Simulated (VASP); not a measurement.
A run of VASP 6.6.1:

INCAR

```
PREC = Accurate
ENCUT = 400
EDIFF = 1E-6
ISMEAR = 0
SIGMA = 0.05
LREAL = F
LASPH = T
NELM = 120
ALGO = Normal
ISIF = 2
LWAVE = F
LCHARG = F
GGA = PS
NBANDS = 18
GGA_COMPAT = F
NELMDL = -8
```

The input KPOINTS:

```
regular mesh
0
Gamma
  8 8 1
```

File POSCAR:

```
HfSeS
1.0
    3.7020407655      0.0000000000      0.0000000000
   -1.8510203828      3.2060613488      0.0000000000
    0.0000000000      0.0000000000     17.9724983246
Hf Se S
1 1 1
Direct
    0.0000000000      0.0000000000      0.4932143143
    0.3333333300      0.6666666700      0.5826957500
    0.6666666700      0.3333333300      0.4173042500
```

Potentials or basis: VASP PAW PBE potentials, release 64 (Hf_pv, Se, S).

Run with:

```sh
$ cat potpaw_PBE.64/Hf_pv/POTCAR potpaw_PBE.64/Se/POTCAR potpaw_PBE.64/S/POTCAR > POTCAR
$ mpirun -np 1 vasp_std > vasp.out
```

Hardware: 1 thread of Intel(R) Xeon(R) 6975P-C (Granite Rapids), with other jobs on the host.

**Question.** Estimate the wall time of this run.

**Answer.** Run time: 25 s on 1 thread of Intel(R) Xeon(R) 6975P-C (Granite Rapids), on a shared host, peak memory 0.25 GiB. Counts: scf iterations 25, k points 10.
